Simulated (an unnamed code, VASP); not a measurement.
# Two plane-wave programs on ZnO

The input POSCAR:

```
ZnO
1.0
    3.2493100000      0.0000000000      0.0000000000
   -1.6246500000      2.8139800000      0.0000000000
    0.0000000000      0.0000000000      5.2057100000
Zn O
2 2
Direct
    0.3336510306      0.6803000000      0.4958100000
    0.6714600000      0.3401200000      0.0058500000
    0.6568700000      0.3352300000      0.3892800000
    0.3302000000      0.6481400000      0.8765900000
```

File INCAR.step1:

```
SYSTEM = ZnO
ALGO = Normal ; EDIFF = 1E-4
ENCUT = 520 ; GGA = PE
ISMEAR = 0 ; LASPH = .True.
LCHARG = .False. ; LREAL = .False.
LWAVE = .True. ; NBANDS = 26
NELM = 80 ; PREC = Accurate
SIGMA = 0.01
```

File INCAR.step2:

```
SYSTEM = ZnO
ALGO = Normal ; EDIFF = 1E-6
ENCUT = 520 ; ISIF = 2
ISMEAR = 0 ; ISTART = 1
LASPH = .True. ; LCHARG = .True.
LELF = .True. ; LMIXTAU = .True.
LREAL = .False. ; LVHAR = .True.
LWAVE = .False. ; METAGGA = R2SCAN
NBANDS = 26 ; NELM = 80
PREC = Accurate ; SIGMA = 0.01
```

File KPOINTS:

```
k-points
0
Gamma
  6 6 4
  0 0 0
```

Input for the unnamed code:

```yaml
crystal:
  lattice:
    - [3.24931, 0.0, 0.0]
    - [-1.62465, 2.81398, 0.0]
    - [0.0, 0.0, 5.20571]
  atoms:
    - { symbol: Zn, position: [0.3336510305880325, 0.6803, 0.49581] }
    - { symbol: Zn, position: [0.67146, 0.34012, 0.00585] }
    - { symbol: O, position: [0.65687, 0.33523, 0.38928] }
    - { symbol: O, position: [0.3302, 0.64814, 0.87659] }
basis:
  ecutwfc: 650.0
  xc_grid: 2
kpoints:
  mp_grid:
    grid: [6, 6, 4]
hamiltonian:
  xc: r2scan
scf:
  convergence:
    dr2_threshold: 1.0e-09
  occupations:
    method: fixed
output:
  forces: true
  stress: true
```

Alike in both runs: task single point; functional r2SCAN; k mesh 6 × 6 × 4; no spin polarisation.

|  | VASP | unnamed code |
| --- | --- | --- |
| version | VASP 6.6.1 | unnamed code |
| potentials or method | VASP PAW PBE potentials, release 64 (Zn, O), cutoff 520 eV | plane waves, PAW |
| occupations | gaussian, width 0.01 eV | fixed |
| valence electrons in the cell | 36 | 36 |

The unnamed code gave:

- pressure (GPa): -0.9
- traceless stress, the component that is largest in VASP (GPa): -1.34
- rms of the force components (eV/Å): 0.314

Which values does VASP return?

Pressure (GPa): 0.1; traceless stress, the component that is largest in VASP (GPa): -1.42; rms of the force components (eV/Å): 0.325.

VASP's potentials were made for PBE, not for r2SCAN. Atom by atom the forces differ by 0.016 eV/Å (rms over components). The unnamed code's warnings: stress scf threshold loose.
